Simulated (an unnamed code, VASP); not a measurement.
La2SnO4: VASP beside the unnamed code

```xyz
7
Lattice="-2.1382 2.1382 6.5276 2.1382 -2.1382 6.5276 2.1382 2.1382 -6.5276" Properties=species:S:1:pos:R:3 pbc="T T T"
La    0.0000    0.0000    4.6072
La    0.0000    0.0000    8.4480
Sn    0.0000    0.0000    0.0000
O     0.0000    2.1382    0.0000
O     2.1382    0.0000    0.0000
O     0.0000    2.1382    3.2638
O     2.1382    0.0000    3.2638
```

Change from the starting cell: species swapped into the In2CuO4 type (I4/mmm, No. 139).

Alike in both runs: task relaxation of cell and atoms; functional PBE; k mesh 4 × 4 × 4; occupations gaussian, width 0.15 eV; no spin polarisation.

```csv
,VASP,unnamed code
version,VASP 6.6.1,unnamed code
potentials or method,"VASP PAW PBE potentials, release 64 (La, Sn_d, O)","scalar-relativistic, plane waves, PAW"
plane-wave cutoff (eV),600,420
valence electrons in the cell,60,60
```

The unnamed code gave:

```
gap on the k mesh at the Fermi level, each at its own relaxed structure (eV)  : 0.09
relaxed volume (Å³/atom)                                                      : 16.70
relaxed length of the cell vector where the two differ most in proportion (Å) : 7.053
```

**Question.** Which values does VASP return?

**Answer.** gap on the k mesh at the Fermi level, each at its own relaxed structure (eV): 0.10; relaxed volume (Å³/atom): 16.62; relaxed length of the cell vector where the two differ most in proportion (Å): 7.021.

The k mesh is coarse, so the values compare programs but aren't converged. Neither program's run includes spin-orbit coupling.

How long it took:

|  | VASP | unnamed code |
| --- | --- | --- |
| wall time | not given | 10 s |
| run on | 1 core | 1 thread |
| processor | Intel Xeon 6975P-C (Granite Rapids) | AMD EPYC 9R45 (Zen 5) |
| launch command | `mpirun -np 1 vasp_std > vasp.out` | `dft run input.yaml --threads 1 --pin off --max-ram 2560MiB --backend cpu --events-out ev --progress --plain --runs-dir out` |

Each run was timed once on a shared host, so it is rough. The unnamed code's time covers its whole relaxation, of 5 steps. The unnamed code was a development build. These times show the scale of the cost.
